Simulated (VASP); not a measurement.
Input of a VASP 6.6.1 run:

Contents of INCAR:

```
SYSTEM = Ga2PdS2
PREC     = Accurate       ! precision mode
ENCUT    = 500            ! plane-wave cutoff, eV
EDIFF    = 1E-7           ! SCF threshold, eV
ISMEAR   = 0              ! smearing method
SIGMA    = 0.15           ! smearing width, eV
LREAL    = .False.        ! projectors in reciprocal space
LASPH    = .True.         ! aspherical terms in the spheres
NELM     = 120            ! most SCF steps
ALGO     = Normal         ! electronic algorithm
ISIF     = 3              ! what is computed and relaxed
LWAVE    = .False.        ! write WAVECAR
LCHARG   = .False.        ! write CHGCAR
GGA      = PE             ! functional
IBRION   = 2              ! ionic algorithm
NSW      = 36             ! ionic steps
EDIFFG   = -0.08          ! ionic threshold
GGA_COMPAT= .False.      
NELMIN   = 4
```

Contents of KPOINTS:

```
regular mesh
0
Gamma
  3 3 3
  0 0 0
```

POSCAR

```
Ga2PdS2
1.0
    1.9352247300     -7.1415913200      0.0000000000
    1.9352247300      7.1415913200      0.0000000000
    0.0000000000      0.0000000000      3.7083223100
Ga Pd S
2 1 2
Direct
    0.1993853400      0.8006146600      0.0000000000
    0.8006146600      0.1993853400      0.0000000000
    0.0000000000      0.0000000000      0.0000000000
    0.3617732700      0.6382267300      0.5000000000
    0.6382267300      0.3617732700      0.5000000000
```

Potentials or basis: VASP PAW PBE potentials, release 64 (Ga_d, Pd, S).

Launch:

```bash
$ cat potpaw_PBE.64/Ga_d/POTCAR potpaw_PBE.64/Pd/POTCAR potpaw_PBE.64/S/POTCAR > POTCAR
$ mpirun -np 1 vasp_std > vasp.out
```

Task: Predict the relaxed volume.

Result: 18.23 Å³/atom.

Task: Predict the space group after relaxing (to 0.1 Å).

Result: Cmmm (No. 65).

Task: What does it give for the band gap on the k mesh?

Result: Zero (bands 24 and 25 overlap by 0.84 eV).

Task: Predict the relaxed cell.

Result: a = 7.626 Å, b = 7.626 Å, c = 3.566 Å, α = 90.00°, β = 90.00°, γ = 153.93°.

Stress tensor (GPa, compression positive):
```
-0.03  0.00  0.00
 0.00  0.42  0.00
 0.00  0.00  0.28
```

Caveat: the k points lie up to 0.62 Å⁻¹ apart in the final cell, too coarse for converged energies and pressures of a metal.

Cost: the PBE cell relaxation behind this (5 atoms in its input) needed 7.1 min on one MPI rank of Intel Xeon 8481C. The host was shared with other jobs.
